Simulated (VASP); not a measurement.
Co4Ge: single point with PBE

The system is Co4Ge.

```
Co Ge
1.0
     3.77019    0.00000    0.00000
    -1.88510    3.26508    0.00000
     0.00000    0.00000    6.96747
Co Ge
4 1
Direct
  0.00000 0.00000 0.67748
  0.00000 0.00000 0.32252
  0.33333 0.66667 0.50000
  0.66667 0.33333 0.50000
  0.00000 0.00000 0.00000
```

The cell was generated, and may not be a known phase.

```yaml
Program: VASP 6.6.1
Task: single point
Functional: PBE
Potentials_or_basis: VASP PAW PBE potentials, release 64 (Co_sv, Ge_d)
Cutoff: 690 eV
k_mesh: 6 × 6 × 4
Occupations: gaussian, width 0.1 eV
Spin: collinear spin, ferromagnetic start
Starting_moments: "[3.0, 3.0, 3.0, 3.0, 0.0] μB"
```

- Pressure: -0.5 GPa
- Largest force: 0.025 eV/Å
- Net moment: 5.68 μB per cell
- Site moments: Co +1.36, +1.64 (each value once); Ge -0.10 μB
- Valence electrons inside the program's atomic spheres: Co 15.07, 15.12 (each value once); Ge 12.23

Forces in eV/Å, atoms in the order of the input:
```
Co   0.000  0.000 -0.025
Co   0.000  0.000  0.025
Co   0.000  0.000  0.000
Co   0.000  0.000  0.000
Ge   0.000  0.000  0.000
```

Stress tensor (GPa, compression positive):
```
-0.63  0.00  0.00
 0.00 -0.63  0.00
 0.00  0.00 -0.39
```

Levels at points of the mesh, in eV from the Fermi level:
Spin up:
```
           k point  band 41  band 42  band 43  band 44  band 45  band 46  band 47  band 48
(0.00, 0.00, 0.00)    -0.97    -0.97    -0.70    -0.70     3.60     3.60     4.74     6.92
(0.50, 0.00, 0.00)    -0.65    -0.47    -0.30    -0.24     0.39     1.24     1.58     1.84
(0.00, 0.00, 0.50)    -0.88    -0.70    -0.70     0.19     1.20     3.72     3.72     7.86
(0.50, 0.00, 0.50)    -0.58    -0.47    -0.31    -0.30     0.16     0.87     2.57     3.28
```
Spin down:
```csv
k point,band 35,band 36,band 37,band 38,band 39,band 40,band 41,band 42
"(0.00, 0.00, 0.00)",-0.39,-0.39,-0.12,0.30,0.30,0.45,0.68,0.68
"(0.50, 0.00, 0.00)",-0.55,-0.49,-0.46,-0.34,-0.20,0.02,0.62,1.23
"(0.00, 0.00, 0.50)",-0.38,-0.38,0.45,0.50,0.50,0.60,0.60,0.96
"(0.50, 0.00, 0.50)",-0.66,-0.49,-0.48,-0.37,-0.19,0.50,0.79,0.86
```

Run time: 8 min on 1 thread of Intel(R) Xeon(R) Platinum 8375C CPU @ 2.90GHz (Ice Lake) (shared host), peak memory 0.41 GiB.
